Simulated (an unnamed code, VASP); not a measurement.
# K3Zn2 in VASP and in the unnamed code

```
K Zn
1.0
     7.70324    0.00000    0.00000
    -3.85162    6.67120    0.00000
     0.00000    0.00000    4.80040
K Zn
3 2
Direct
  0.50000 0.00000 0.50000
  0.00000 0.50000 0.50000
  0.50000 0.50000 0.50000
  0.00000 0.00000 0.75079
  0.00000 0.00000 0.24921
```

Alike in both runs: functional PBE; k mesh 6 × 6 × 8; occupations gaussian, width 0.1 eV; no spin polarisation.

The unnamed code relaxed the structure, and its values are those at the end. VASP's run is a single point on that final structure, the one shown.

|  | VASP | unnamed code |
| --- | --- | --- |
| version | VASP 6.6.1 | unnamed code |
| potentials or method | VASP PAW PBE potentials, release 64 (K_sv, Zn) | scalar-relativistic, plane waves, PAW |
| plane-wave cutoff (eV) | 520 | 420 |
| valence electrons in the cell | 51 | 51 |

```csv
,VASP,unnamed code,unnamed code less VASP
gap on the k mesh at the Fermi level (eV),none,none,-
pressure (GPa),0.0,0.0,-0.02
rms of the force components (eV/Å),0.004,0.003,-0.0008
```

A gap of «none» marks a metal or a gap that the smearing closes.

Cost of the runs:

- unnamed code: 64 s of wall time on 1 thread of an Intel Xeon at 2.7 GHz, started by `dft run input.yaml --threads 1 --pin off --max-ram 2560MiB --backend cpu --events-out ev --progress --plain --runs-dir out`.

Each time is that of a single run on a host shared with other jobs, which can slow it. The unnamed code's time covers its whole relaxation, of 5 steps. The unnamed code was a development build. These times show the scale of the cost.
